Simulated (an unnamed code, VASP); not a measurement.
## Al3Pd: VASP beside the unnamed code

Contents of INCAR:

```
PREC     = Accurate       # precision mode
ENCUT    = 520            # plane-wave cutoff, eV
EDIFF    = 1E-6           # SCF threshold, eV
ISMEAR   = 0              # smearing method
SIGMA    = 0.1            # smearing width, eV
LREAL    = False          # projectors in reciprocal space
LASPH    = True           # aspherical terms in the spheres
NELM     = 60             # most SCF steps
ALGO     = Fast           # electronic algorithm
ISIF     = 2              # what is computed and relaxed
LWAVE    = False          # write WAVECAR
LCHARG   = True           # write CHGCAR
GGA      = PE             # functional
LELF     = True           # ELF
LVHAR    = True         
NBANDS   = 18             # bands
```

The input KPOINTS:

```
Automatic mesh
0
Gamma
  8 8 8
```

Contents of POSCAR:

```
Al3Pd
1.0
    4.0261111134     -0.0217623859     -0.0221883929
   -0.0217623859      3.9215980308      0.0236666339
   -0.0221883929      0.0236666339      3.9853406024
Al Pd
3 1
Direct
   -0.0134905822      0.5110067534      0.5066749913
    0.5104671937      0.0047700051      0.4980923938
    0.4691234100      0.5057713553      0.0056699637
    0.0094450547     -0.0011650214      0.0071644243
```

Input for the unnamed code:

```yaml
crystal:
  lattice:
    - [4.0261111134, -0.0217623859, -0.0221883929]
    - [-0.0217623859, 3.9215980308, 0.0236666339]
    - [-0.0221883929, 0.0236666339, 3.9853406024]
  atoms:
    - { symbol: Al, position: [-0.0134905822, 0.5110067534, 0.5066749913] }
    - { symbol: Al, position: [0.5104671937, 0.0047700051, 0.4980923938] }
    - { symbol: Al, position: [0.46912341, 0.5057713553, 0.0056699637] }
    - { symbol: Pd, position: [0.0094450547, -0.0011650214, 0.0071644243] }
basis:
  ecutwfc: 420
kpoints:
  mp_grid: { grid: [8, 8, 8] }
hamiltonian:
  xc: pbe
scf:
  occupations: { method: gaussian, width: 0.1 }
output:
  forces: true
  stress: true
  eigenvalues: true
```

Change from the starting cell: all atoms moved at random (sigma 0.07 Å), cell strained at random (1 %).

Alike in both runs: task single point; functional PBE; k mesh 8 × 8 × 8; occupations gaussian, width 0.1 eV; no spin polarisation.

|  | VASP | unnamed code |
| --- | --- | --- |
| version | VASP 6.6.1 | unnamed code |
| potentials or method | VASP PAW PBE potentials, release 64 (Al, Pd), cutoff 520 eV | scalar-relativistic, plane waves, PAW |
| valence electrons in the cell | 19 | 27 |

VASP gave:

| Quantity | Value |
| --- | --- |
| gap on the k mesh at the Fermi level (eV) | none |
| pressure (GPa) | -0.9 |
| traceless stress, the component that is largest in VASP (GPa) | 1.08 |
| rms of the force components (eV/Å) | 0.152 |

Task: Estimate the unnamed code's values.

Result: gap on the k mesh at the Fermi level (eV): none; pressure (GPa): -0.9; traceless stress, the component that is largest in VASP (GPa): 1.08; rms of the force components (eV/Å): 0.151.

Atom by atom the forces differ by 0.001 eV/Å (rms over components). A gap of «none» marks a metal or a gap that the smearing closes. The functional is the same, so the differences come from potentials, cutoffs and numerics. VASP's potentials hold 19 valence electrons a cell and the unnamed code's 27, so a difference there can come from the potentials and not from the codes.
